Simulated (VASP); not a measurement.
A run of VASP 6.6.1:

Contents of INCAR:

```
PREC = Accurate ; ENCUT = 500
EDIFF = 1E-6 ; ISMEAR = 0
SIGMA = 0.05 ; LREAL = F
LASPH = T ; NELM = 120
ALGO = Normal ; ISIF = 2
LWAVE = F ; LCHARG = F
GGA = PS ; NBANDS = 18
GGA_COMPAT = F
```

File KPOINTS:

```
regular mesh
0
Gamma
  8 8 5
```

File POSCAR:

```
PtSe2
1.0
    3.7240000000      0.0000000000      0.0000000000
   -1.8620000000      3.2250786000      0.0000000000
    0.0000000000      0.0000000000      5.0620000000
Pt Se
1 2
Direct
    0.0000000000      0.0000000000      0.0000000000
    0.3333333333      0.6666666667      0.2500000000
    0.6666666667      0.3333333333      0.7500000000
```

Potentials or basis: VASP PAW PBE potentials, release 64 (Pt, Se).

Run with:

```console
$ cat potpaw_PBE.64/Pt/POTCAR potpaw_PBE.64/Se/POTCAR > POTCAR
$ mpirun -np 1 vasp_std > vasp.out
```

Hardware: 1 thread of Intel Xeon 8481C, on a shared host.

Q: Estimate the wall time of this run.

A: Wall time 25 s on 1 thread of Intel Xeon 8481C (shared host), peak memory 0.2 GiB. Counts: scf iterations 12, k points 40.
